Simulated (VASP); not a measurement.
# Er2AlAs3 (P-6m2) in VASP: single point with PBE

Aim: the single point of Er2AlAs3 with PBE.

All numbers are computed with VASP 6.6.1; they aren't measurements. Logs are shortened: lines on timing, memory, paths and dates and some standing lists are left out, and cuts for length are marked.

**1. The cell of the first run**

The structure is hexagonal, space group P-6m2 (No. 187). Conventional cell: a = 4.485 Å, b = 4.485 Å, c = 7.418 Å, α = 90.00°, β = 90.00°, γ = 120.00°. Within 4.1 Å of Er (site symmetry 3m) lie 9 As at 3.13 to 3.24 Å and 3 Al at 3.24 Å and 2 Er at 3.51 to 3.91 Å. Within 3.4 Å of Al (site symmetry -6m2) lie 3 As at 2.59 Å and 6 Er at 3.24 Å. Within 3.4 Å of As (site symmetry -6m2) lie 3 As at 2.59 Å and 6 Er at 3.13 Å. Within 3.4 Å of As (site symmetry -6m2) lie 3 Al at 2.59 Å and 6 Er at 3.24 Å. Within 3.4 Å of As (site symmetry -6m2) lie 3 As at 2.59 Å and 6 Er at 3.13 Å.

The cell was generated, and may not be a known phase.

**2. Single point, PBE**

Input file INCAR:

```
SYSTEM = Er2AlAs3
PREC = Accurate
ENCUT = 690
EDIFF = 1E-6
ISMEAR = 0
SIGMA = 0.1
LREAL = .False.
LASPH = .True.
NELM = 300
ALGO = All
ISIF = 2
LWAVE = .False.
LCHARG = .False.
GGA = PE
NBANDS = 40
GGA_COMPAT = .False.
LMAXMIX = 6
ISEARCH = 1
KPAR = 4
```

Input file KPOINTS:

```
Automatic mesh
0
Gamma
  12 12 6
  0 0 0
```

Input file POSCAR:

```
Er2AlAs3
1.0
    4.4849865844      0.0000000000      0.0000000000
   -2.2424932922      3.8841123178      0.0000000000
    0.0000000000      0.0000000000      7.4178151719
Er Al As
2 1 3
Direct
    0.3333333333      0.6666666667      0.2636007665
    0.3333333333      0.6666666667      0.7363992335
    0.6666666667      0.3333333333      0.0000000000
    0.6666666667      0.3333333333      0.5000000000
    0.0000000000      0.0000000000      0.0000000000
    0.0000000000      0.0000000000      0.5000000000
```

Potentials or basis: VASP PAW PBE potentials, release 64 (Er, Al, As).

Command:

```bash
$ cat potpaw_PBE.64/Er/POTCAR potpaw_PBE.64/Al/POTCAR potpaw_PBE.64/As/POTCAR > POTCAR
$ mpirun -np 4 vasp_std > vasp.out
```

OUTCAR:

```text
SYSTEM = Er2AlAs3
   PREC = Accurate
   ENCUT = 690
   EDIFF = 1E-6
   ISMEAR = 0
   LREAL = .False.
   LASPH = .True.
   NELM = 300
   ISIF = 2
   GGA = PE

 ion  position               nearest neighbor table
   1  0.333  0.667  0.264-   6 3.13   4 3.13   4 3.13   6 3.13   6 3.13   4 3.13   3 3.24   5 3.24
                             3 3.24   5 3.24   5 3.24   3 3.24   2 3.51
   2  0.333  0.667  0.736-   6 3.13   4 3.13   4 3.13   6 3.13   6 3.13   4 3.13   3 3.24   5 3.24
                             3 3.24   5 3.24   5 3.24   3 3.24   1 3.51
   3  0.667  0.333  0.000-   5 2.59   5 2.59   5 2.59   2 3.24   1 3.24   2 3.24   1 3.24   1 3.24
                             2 3.24
   4  0.667  0.333  0.500-   6 2.59   6 2.59   6 2.59   2 3.13   1 3.13   2 3.13   1 3.13   1 3.13
                             2 3.13
   5  0.000  0.000  0.000-   3 2.59   3 2.59   3 2.59   1 3.24   2 3.24   1 3.24   2 3.24   1 3.24
                             2 3.24
   6  0.000  0.000  0.500-   4 2.59   4 2.59   4 2.59   1 3.13   2 3.13   1 3.13   2 3.13   1 3.13
                             2 3.13

  LATTYP: Found a hexagonal cell.
 ALAT       =     4.4849865844
 C/A-ratio  =     1.6539213735

  Lattice vectors:

 A1 = (   4.4849865844,   0.0000000000,   0.0000000000)
 A2 = (  -2.2424932922,   3.8841123178,   0.0000000000)
 A3 = (   0.0000000000,   0.0000000000,   7.4178151719)

Analysis of symmetry for initial positions (statically):
=====================================================================
 Subroutine PRICEL returns:
 Original cell was already a primitive cell.

 Routine SETGRP: Setting up the symmetry group for a
 hexagonal supercell.

 Subroutine GETGRP returns: Found 12 space group operations
 (whereof 12 operations were pure point group operations)
 out of a pool of 24 trial point group operations.

The static configuration has the point symmetry D_3h.

Analysis of symmetry for dynamics (positions and initial velocities):
=====================================================================
 Subroutine PRICEL returns:
 Original cell was already a primitive cell.

 Routine SETGRP: Setting up the symmetry group for a
 hexagonal supercell.

 Subroutine GETGRP returns: Found 12 space group operations
 (whereof 12 operations were pure point group operations)
 out of a pool of 24 trial point group operations.

The dynamic configuration has the point symmetry D_3h.

 Subroutine INISYM returns: Found 12 space group operations
 (whereof 12 operations are pure point group operations),
 and found     1 'primitive' translations

----------------------------------------------------------------------------------------

                                     Primitive cell

  volume of cell :     129.2198

  direct lattice vectors                    reciprocal lattice vectors
     4.484986584  0.000000000  0.000000000     0.222966107  0.128729542  0.000000000
    -2.242493292  3.884112318  0.000000000     0.000000000  0.257459084  0.000000000
     0.000000000  0.000000000  7.417815172     0.000000000  0.000000000  0.134810585

  length of vectors
     4.484986584  4.484986584  7.417815172     0.257459084  0.257459084  0.134810585

  position of ions in fractional coordinates (direct lattice)
     0.333333333  0.666666667  0.263600766
     0.333333333  0.666666667  0.736399234
     0.666666667  0.333333333  0.000000000
     0.666666667  0.333333333  0.500000000
     0.000000000  0.000000000  0.000000000
     0.000000000  0.000000000  0.500000000

  ion indices of the primitive-cell ions
   primitive index   ion index
                 1           1
                 2           2
                 3           3
                 4           4
                 5           5
                 6           6

----------------------------------------------------------------------------------------

 KPOINTS: Automatic mesh

Automatic generation of k-mesh.
 Grid dimensions read from file:
 generate k-points for:   12   12    6

 Generating k-lattice:

  Cartesian coordinates                     Fractional coordinates (reciprocal lattice)
     0.018580509  0.010727462  0.000000000     0.083333333  0.000000000  0.000000000
     0.000000000  0.021454924  0.000000000     0.000000000  0.083333333  0.000000000
     0.000000000  0.000000000  0.022468431     0.000000000  0.000000000  0.166666667

  Length of vectors
     0.021454924  0.021454924  0.022468431

  Shift w.r.t. Gamma in fractional coordinates (k-lattice)
     0.000000000  0.000000000  0.000000000

 Subroutine IBZKPT returns following result:
 ===========================================

 Found     76 irreducible k-points:

 Following reciprocal coordinates:
            Coordinates               Weight
  0.000000  0.000000  0.000000      1.000000
  0.083333  0.000000  0.000000      6.000000
  0.166667 -0.000000  0.000000      6.000000
  0.250000 -0.000000  0.000000      6.000000
  0.333333  0.000000  0.000000      6.000000
  0.416667  0.000000  0.000000      6.000000
[... 16 lines left out ...]
  0.250000 -0.000000  0.166667     12.000000
  0.333333  0.000000  0.166667     12.000000
 [... further k-points ...]
   k-points           NKPTS =     76   k-points in BZ     NKDIM =     76   number of bands    NBANDS=     40
   number of dos      NEDOS =    301   number of ions     NIONS =      6
   total plane-waves  NPLWV = 102400
   dimension x,y,z NGX =    40 NGY =   40 NGZ =   64
   dimension x,y,z NGXF=    80 NGYF=   80 NGZF=  128
   ions per type =               2   1   3
   NGX,Y,Z   is equivalent  to a cutoff of  14.83, 14.83, 14.34 a.u.
   NGXF,Y,Z  is equivalent  to a cutoff of  29.65, 29.65, 28.69 a.u.
 SYSTEM =  Er2AlAs3
   PREC   = accura    normal or accurate (medium, high low for compatibility)
   ISTART =      0    job   : 0-new  1-cont  2-samecut
   ICHARG =      2    charge: 1-file 2-atom 10-const
   ISPIN  =      1    spin polarized calculation?
   LNONCOLLINEAR =      F non collinear calculations
   LSORBIT =      F    spin-orbit coupling
   LASPH  =      T    aspherical Exc in radial PAW
   ENCUT  =  690.0 eV  50.71 Ry    7.12 a.u.   9.61  9.61 15.89*2*pi/ulx,y,z
   NELM   =    300;   NELMIN=  2; NELMDL= -5     # of ELM steps
   EDIFF  = 0.1E-05   stopping-criterion for ELM
   LREAL  =      F    real-space projection
   EDIFFG = 0.1E-04   stopping-criterion for IOM
   NSW    =      0    number of steps for IOM
   IBRION =     -1    ionic relax: 0-MD 1-quasi-New 2-CG
   NFREE  =      0    steps in history (QN), initial steepest desc. (CG)
   ISIF   =      2    stress and relaxation
   ISYM   =      2    0-nonsym 1-usesym 2-fastsym
   POTIM  = 0.5000    time-step for ionic-motion
   TEBEG  =    0.0;   TEEND  =   0.0 temperature during run
   PSTRESS=    0.0 pullay stress
   NELECT =      62.0000    total number of electrons
   NUPDOWN=      -1.0000    fix difference up-down
   EMIN   =  10.00;   EMAX   =-10.00  energy-range for DOS
   EFERMI =   0.00;   METHOD = LEGACY
   ISMEAR =     0;   SIGMA  =   0.10  broadening in eV -4-tet -1-fermi 0-gaus
   EFERMI_NEDOS =   21; number of points for ismear=-14 and -15
   IALGO  =     58    algorithm
   IMIX   =      4    mixing-type and parameters
     AMIX     =   0.40;   BMIX     =  1.00
     AMIX_MAG =   1.60;   BMIX_MAG =  1.00
  volume/ion in A,a.u.               =      21.54       145.34
  Fermi-wavevector in a.u.,A,eV,Ry     =   1.281629  2.421928 22.348570  1.642574
  Thomas-Fermi vector in A             =   2.413988
   LORBIT       =      0    0 simple, 1 ext, 2 COOP (PROOUT), +10 PAW based schemes
   GGA     = PE    functional components
   LHFCALC =     F    Hartree Fock is set to
   AEXX    =    0.0000 exact exchange contribution
   IVDW    =     0    specifies the selected vdW correction
   LEPSILON=     F    determine dielectric tensor
   LRPA    =     F    only Hartree local field effects (RPA)
 non-spin polarized calculation
 Gauss-broadening in eV      SIGMA  =   0.10
  energy-cutoff  :      690.00
  volume of cell :      129.22
 maximum number of plane-waves:      5372
 NGX is ok and might be reduce to    40

 number of electron      62.0000006 magnetization

 Free energy of the ion-electron system (eV)
  ---------------------------------------------------
  ext. energy  EPLUGINS =         0.00000000
  ---------------------------------------------------
  free energy    TOTEN  =       -29.27971018 eV

  energy without entropy =      -29.01275390  energy(sigma->0) =      -29.14623204

 E-fermi :   5.0225     XC(G=0): -10.5358

 val. band max:        5.0239445298   @ k =   0.4167   0.0000   0.1667
 cond. band min:       5.0247787204   @ k =   0.1667  -0.0000   0.3333
 fundamental gap:      0.0008341907
 Fermi energy:         5.0225206482

 k-point     1 :       0.0000    0.0000    0.0000
  band No.  band energies     occupation
      1     -43.0495      2.00000
      2     -43.0384      2.00000
      3     -17.6465      2.00000
      4     -17.4265      2.00000
      5     -17.4265      2.00000
      6     -17.3903      2.00000
[... 32 lines left out ...]
     39       6.6958      0.00000
     40       6.6958      0.00000

 k-point     2 :       0.0833    0.0000    0.0000
  band No.  band energies     occupation
      1     -43.0495      2.00000
      2     -43.0383      2.00000
      3     -17.6444      2.00000
      4     -17.4323      2.00000
      5     -17.4277      2.00000
      6     -17.3944      2.00000
[... 32 lines left out ...]
     39       6.7824      0.00000
     40       7.4478      0.00000

 k-point     3 :       0.1667   -0.0000    0.0000
  band No.  band energies     occupation
      1     -43.0492      2.00000
      2     -43.0381      2.00000
      3     -17.6385      2.00000
      4     -17.4481      2.00000
      5     -17.4310      2.00000
      6     -17.4052      2.00000
[... 853 lines left out ...]
  band No.  band energies     occupation
      1     -43.0485      2.00000
      2     -43.0382      2.00000
      3     -17.6156      2.00000
      4     -17.4671      2.00000
      5     -17.4336      2.00000
      6     -17.4224      2.00000
[... 32 lines left out ...]
     39       7.6724      0.00000
     40       7.8569      0.00000

 k-point    24 :       0.3333    0.0000    0.1667
  band No.  band energies     occupation
      1     -43.0482      2.00000
      2     -43.0380      2.00000
      3     -17.6076      2.00000
      4     -17.4880      2.00000
      5     -17.4379      2.00000
      6     -17.4374      2.00000
[... 32 lines left out ...]
     39       8.5295      0.00000
     40       8.5985      0.00000

 [... further k-points ...]

------------------------ aborting loop because EDIFF is reached ----------------------------------------

  FORCE on cell =-STRESS in cart. coord.  units (eV):
  Direction    XX          YY          ZZ          XY          YZ          ZX
  --------------------------------------------------------------------------------------
  -------------------------------------------------------------------------------------
  Total       -0.3635797     -0.3635797      1.8847096      0.0000000      0.0000000      0.0000000
  in kB       -4.5079730     -4.5079730     23.3682440      0.0000000      0.0000000      0.0000000
  external PRESSURE =       4.7840993 kB  Pullay stress =       0.0000000 kB

 VOLUME and BASIS-vectors are now :
 -----------------------------------------------------------------------------
  energy-cutoff  :      690.00
  volume of cell :      129.22
      direct lattice vectors                 reciprocal lattice vectors
     4.484986584  0.000000000  0.000000000     0.222966107  0.128729542  0.000000000
    -2.242493292  3.884112318  0.000000000     0.000000000  0.257459084  0.000000000
     0.000000000  0.000000000  7.417815172     0.000000000  0.000000000  0.134810585

 POSITION                                       TOTAL-FORCE (eV/Angst)
 -----------------------------------------------------------------------------------
     -0.00000      2.58941      1.95534        -0.000000     -0.000000     -0.103855
     -0.00000      2.58941      5.46247         0.000000      0.000000      0.103855
      2.24249      1.29470      0.00000         0.000000      0.000000      0.000000
      2.24249      1.29470      3.70891         0.000000      0.000000      0.000000
      0.00000      0.00000      0.00000         0.000000      0.000000      0.000000
      0.00000      0.00000      3.70891         0.000000      0.000000      0.000000
 -----------------------------------------------------------------------------------
    total drift:                                0.000002     -0.000001     -0.000000

  FREE ENERGIE OF THE ION-ELECTRON SYSTEM (eV)
  ---------------------------------------------------
  free  energy   TOTEN  =       -29.2797101753 eV

  energy  without entropy=      -29.0127652589  energy(sigma->0) =      -29.14623772
```

Run time: 7.7 min. Hardware: 4 MPI ranks of AMD EPYC 9R45 (Zen 5), shared host; peak memory 1.2 GiB.

What came out:

```
Free energy            : -29.2797 eV
Pressure               : 0.5 GPa
Largest force          : 0.104 eV/Å
Band gap on the k mesh : zero (bands 31 and 32 overlap by 0.10 eV)
```

Forces on the atoms (eV/Å):
```
Er   0.000  0.000 -0.104
Er   0.000  0.000  0.104
Al   0.000  0.000  0.000
As   0.000  0.000  0.000
As   0.000  0.000  0.000
As   0.000  0.000  0.000
```

Caveat: spin-orbit coupling is left out, which moves the levels of the heavy elements; semilocal functionals describe open f shells poorly, which spoils levels, moments and volumes. Spin polarisation is off, so any magnetic state and its effect on volume and gap are missing.
